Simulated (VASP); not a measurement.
Sb, 2 atoms in the cell. It takes space group P6_3/mmc (No. 194, hexagonal). The conventional cell has a = 2.737 Å, b = 2.737 Å, c = 4.397 Å, α = 90.00°, β = 90.00°, γ = 120.00°. Within 3.6 Å of Sb (site symmetry -6m2) lie 12 Sb at 2.71 to 2.74 Å. This isn't the form of Sb at room conditions, which is rhombohedral.

| Property | Result |
| --- | --- |
| Program | VASP 6.6.1 |
| Task | single point |
| Functional | PBE |
| Potentials or basis | VASP PAW PBE potentials, release 64 (Sb) |
| Cutoff | 500 eV |
| k mesh | 13 × 13 × 7 |
| Occupations | fermi-dirac, width 0.05 eV |
| Spin | no spin polarisation |
| Dipole correction | no |
| Further INCAR settings | ALGO = Normal; EDIFF = 1e-06; NBANDS = 12 |

Potentials or basis: VASP PAW PBE potentials, release 64 (Sb).

Launch:

```console
$ cat potpaw_PBE.64/Sb/POTCAR > POTCAR
$ mpirun -np 1 vasp_std > vasp.out
```

Hardware: 1 thread of Intel Xeon 8481C, on a shared host.

Problem. How long does it take, and how much memory?

Solution. Wall time 17 s on 1 thread of Intel Xeon 8481C, on a shared host, peak memory 0.15 GiB. Counts: scf iterations 12, k points 84.
